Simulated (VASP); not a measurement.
Crystal: BaZrO3.

```
Ba Zr O
1.0
     8.36196    0.00000    0.00000
     0.00000    8.36196    0.00000
     0.00000    0.00000    8.36196
Ba Zr O
8 8 24
Direct
  0.00000 0.00000 0.00000
  0.00000 0.00000 0.50000
  0.00000 0.50000 0.00000
  0.00000 0.50000 0.50000
  0.50000 0.00000 0.00000
  0.50000 0.00000 0.50000
  0.50000 0.50000 0.00000
  0.50000 0.50000 0.50000
  0.25000 0.25000 0.25000
  0.25000 0.25000 0.75000
  0.25000 0.75000 0.25000
  0.25000 0.75000 0.75000
  0.75000 0.25000 0.25000
  0.75000 0.25000 0.75000
  0.75000 0.75000 0.25000
  0.75000 0.75000 0.75000
  0.25000 0.25000 0.00000
  0.25000 0.25000 0.50000
  0.25000 0.75000 0.00000
  0.25000 0.75000 0.50000
  0.75000 0.25000 0.00000
  0.75000 0.25000 0.50000
  0.75000 0.75000 0.00000
  0.75000 0.75000 0.50000
  0.00000 0.25000 0.25000
  0.00000 0.25000 0.75000
  0.00000 0.75000 0.25000
  0.00000 0.75000 0.75000
  0.50000 0.25000 0.25000
  0.50000 0.25000 0.75000
  0.50000 0.75000 0.25000
  0.50000 0.75000 0.75000
  0.25000 0.00000 0.25000
  0.25000 0.00000 0.75000
  0.25000 0.50000 0.25000
  0.25000 0.50000 0.75000
  0.75000 0.00000 0.25000
  0.75000 0.00000 0.75000
  0.75000 0.50000 0.25000
  0.75000 0.50000 0.75000
```

Base run:

- Program: VASP 6.6.1
- Functional: LDA
- Potentials or basis: VASP PAW LDA potentials, release 64 (Ba_sv, Zr_sv, O)
- Cutoff: 600 eV
- k mesh: 1 × 1 × 1, shifted
- Occupations: fermi-dirac, width 0.05 eV
- Spin: no spin polarisation

Its results: band gap on the k mesh 3.93 eV; pressure -2.8 GPa.

The run is repeated on the same cell with these changes: functional from LDA to PBE; potentials or basis from VASP PAW LDA potentials, release 64 (Ba_sv, Zr_sv, O) to VASP PAW PBE potentials, release 64 (Ba_sv, Zr_sv, O). What comes out?

Band gap on the k mesh 4.03 eV; pressure 6.2 GPa.

Caveats: spin-orbit coupling is left out, which moves the levels of the heavy elements; a shifted mesh leaves out Γ, where band edges can lie; the cell stands under pressure (at least some runs).

A k mesh can miss the band edges.

Wall-clock times with 40 atoms in the input: LDA single point, 24 min; PBE single point, 24 min. They ran on one MPI rank of virtual AMD Turin. Launch command: `mpirun -np 1 vasp_std > vasp.out`. Each time covers all that its run computed. The hosts were shared with other jobs, which can slow a run.
